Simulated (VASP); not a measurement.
Rh: electric field gradients with LDA

The system is Rh.

```xyz
1
Lattice="-1.5352 1.5352 1.5352 1.5352 -1.5352 1.5352 1.5352 1.5352 -1.5352" Properties=species:S:1:pos:R:3 pbc="T T T"
Rh    0.0000    0.0000    0.0000
```

- Program: VASP 6.6.1
- Task: electric field gradients
- Functional: LDA
- Potentials or basis: VASP PAW LDA potentials, release 64 (Rh_pv)
- Cutoff: 520 eV
- k mesh: 16 × 16 × 16
- Occupations: fermi-dirac, width 0.05 eV
- Spin: no spin polarisation
- Dipole correction: no
- Further INCAR settings: ALGO = Normal; EDIFF = 1e-08; NBANDS = 14

```yaml
Pressure: -14.8 GPa
```

Levels at points of the mesh, in eV from the Fermi level:
```csv
k point,band 4,band 5,band 6,band 7,band 8,band 9,band 10,band 11
"(0.00, 0.00, 0.00)",-7.48,-2.77,-2.77,-2.77,-0.40,-0.40,18.38,18.38
"(0.50, 0.00, 0.00)",-5.58,-4.22,-0.48,-0.08,1.32,1.54,8.95,14.51
"(0.50, 0.50, 0.50)",-5.53,-5.53,1.05,1.05,1.05,9.23,9.23,9.23
```

It took 8.9 s on 1 thread of Intel(R) Xeon(R) 6975P-C (Granite Rapids), with other jobs on the host, peak memory 0.13 GiB.

Caveat: without QUAD_EFG the Cq values of the log hold for a quadrupole moment of 1 mb, not for the nuclei.
